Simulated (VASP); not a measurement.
Input of a VASP 6.6.1 run:

The input POSCAR:

```
Au
1.0
    2.0621740808      2.0621740808      0.0000000000
   -2.0621740808      2.0621740808      0.0000000000
    0.0000000000      2.0621740808      2.0621740808
Au
1
Direct
    0.0000000000      0.0000000000      0.0000000000
```

File INCAR.step1:

```
PREC = Accurate
ENCUT = 550
ISMEAR = -1
SIGMA = 0.1
LREAL = False
LASPH = True
NELM = 120
NBANDS = 12
GGA = PE
ALGO = Normal
EDIFF = 1E-5
LWAVE = True
LCHARG = False
GGA_COMPAT = False
```

File INCAR.step2:

```
PREC = Accurate
ENCUT = 550
EDIFF = 1E-6
ISMEAR = -1
SIGMA = 0.1
LREAL = False
LASPH = True
NELM = 120
ALGO = Normal
ISIF = 2
LWAVE = False
LCHARG = False
METAGGA = R2SCAN
LMIXTAU = True
NBANDS = 12
ISTART = 1
GGA_COMPAT = False
```

The input KPOINTS:

```
regular mesh
0
Gamma
  14 14 14
```

Potentials or basis: VASP PAW PBE potentials, release 64 (Au).

Command:

```sh
$ cat potpaw_PBE.64/Au/POTCAR > POTCAR
$ cp INCAR.step1 INCAR
$ mpirun -np 1 vasp_std > vasp.out
$ cp INCAR.step2 INCAR
$ mpirun -np 1 vasp_std > vasp.out
```

**Question.** What does it give for the pressure?

**Answer.** 0.3 GPa.

**Question.** Estimate the band gap on the k mesh.

**Answer.** Zero (an odd number of electrons rules out a gap without spin polarisation).

Caveat: the PAW data sets were made with another functional, which shifts forces and pressure a little; spin-orbit coupling is left out, which moves the levels of the heavy elements.

Time and hardware: the r2SCAN single point behind this took 90 s (wall time) on one MPI rank of Intel Xeon (Emerald Rapids). The host was shared with other jobs.
